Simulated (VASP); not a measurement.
Set up this calculation in VASP 6.6.1, as the native input.

- Task: single point
- Functional: PBE
- Potentials or basis: VASP PAW PBE potentials, release 64 (Fe, O)
- Cutoff: 640 eV
- k mesh: 1 × 1 × 17
- Occupations: gaussian, width 0.05 eV
- Spin: collinear spin, ferromagnetic start
- Starting moments: [3.79, 3.79, 0.5, 0.5] μB
- Dipole correction: no
- Second try: not_converged
- Further INCAR settings: ALGO = All; EDIFF = 1e-06; NBANDS = 26

The structure of FeO lies in POSCAR:

```
FeO
1.0
   11.0000000000      0.0000000000      0.0000000000
    0.0000000000      9.3000000000      0.0000000000
    0.0000000000      0.0000000000      3.7014586285
Fe O
2 2
Direct
    0.4122653836      0.5000000000      0.0000000000
    0.5877346164      0.5000000000      0.5000000000
    0.4013582256      0.5000000000      0.5000000000
    0.5986417744      0.5000000000      0.0000000000
```

The input as run:

INCAR

```
SYSTEM = FeO
PREC = Accurate ; ENCUT = 640
EDIFF = 1E-6 ; ISMEAR = 0
SIGMA = 0.05 ; LREAL = .FALSE.
LASPH = .TRUE. ; NELM = 300
ALGO = All ; ISIF = 2
LWAVE = .FALSE. ; LCHARG = .TRUE.
ISPIN = 2 ; MAGMOM = 3.79 3.79 0.5 0.5
LORBIT = 11 ; LMAXMIX = 4
GGA = PE ; LVHAR = .TRUE.
NBANDS = 26 ; GGA_COMPAT = .FALSE.
ISEARCH = 1 ; KPAR = 4
```

KPOINTS

```
Automatic mesh
0
G
  1 1 17
  0 0 0
```

Potentials or basis: VASP PAW PBE potentials, release 64 (Fe, O).

Launch:

```sh
$ cat potpaw_PBE.64/Fe/POTCAR potpaw_PBE.64/O/POTCAR > POTCAR
$ mpirun -np 4 vasp_std > vasp.out
```

It gave:

- Largest force: 0.047 eV/Å
- Band gap on the k mesh: 0.02 eV (least direct gap 0.28 eV)
- Net moment: 8.00 μB per cell
- Site moments: Fe +3.46; O +0.30 μB
- Valence electrons inside the program's atomic spheres: Fe 6.91; O 5.00

Caveat: the run started ferromagnetic, and an antiferromagnetic order may lie lower in energy.

Run time: 6.9 min on 4 MPI ranks on Intel(R) Xeon(R) Platinum 8488C (Sapphire Rapids), on a shared host, peak memory 0.97 GiB a rank.
